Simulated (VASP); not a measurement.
Crystal: Cs2KCrTe6.

```xyz
10
Lattice="0.0000 5.3563 5.3563 5.3563 0.0000 5.3563 5.3563 5.3563 0.0000" Properties=species:S:1:pos:R:3 pbc="T T T"
K     5.3563    5.3563    5.3563
Cr    0.0000    0.0000    0.0000
Te    2.3032    5.3563    5.3563
Te    5.3563    2.3032    5.3563
Te    8.4094    5.3563    5.3563
Te    5.3563    8.4094    5.3563
Te    5.3563    5.3563    2.3032
Te    5.3563    5.3563    8.4094
Cs    2.6781    2.6781    2.6781
Cs    8.0344    8.0344    8.0344
```

Base run:

| Quantity | Value |
| --- | --- |
| Program | VASP 6.6.1 |
| Functional | PBE |
| Potentials or basis | VASP PAW PBE potentials, release 64 (K_sv, Cr_pv, Te, Cs_sv) |
| Cutoff | 520 eV |
| k mesh | 3 × 3 × 3 |
| Occupations | methfessel-paxton, width 0.0199 eV |
| Spin | no spin polarisation |

Its results: band gap on the k mesh zero (an odd number of electrons rules out a gap without spin polarisation); pressure 15.4 GPa; largest force 4.409 eV/Å.

Q: The run is repeated on the same cell with these changes: functional from PBE to RPBE; further incar settings from ALGO = Normal; EDIFF = 1e-07; NBANDS = 48 to ALGO = Normal; EDIFF = 1e-06; NBANDS = 48. What comes out?

A: Band gap on the k mesh zero (an odd number of electrons rules out a gap without spin polarisation); pressure 17.2 GPa; largest force 4.500 eV/Å.

Caveats: the cell stands under pressure; spin-orbit coupling is left out, which moves the levels of the heavy elements; the run has no spin polarisation; forces of over 1 eV/Å act on the atoms, so gaps and moduli don't describe the material at rest (at least some runs); the PAW data sets were made with another functional, which shifts forces and pressure a little (at least some runs).

Wall-clock times with 10 atoms in the input: RPBE single point, 5.6 min; PBE single point, 6 min. They ran on one MPI rank of Intel Xeon 8259CL. Launch command: `mpirun -np 1 vasp_std > vasp.out`. This isn't a like-for-like benchmark. The hosts were shared with other jobs.
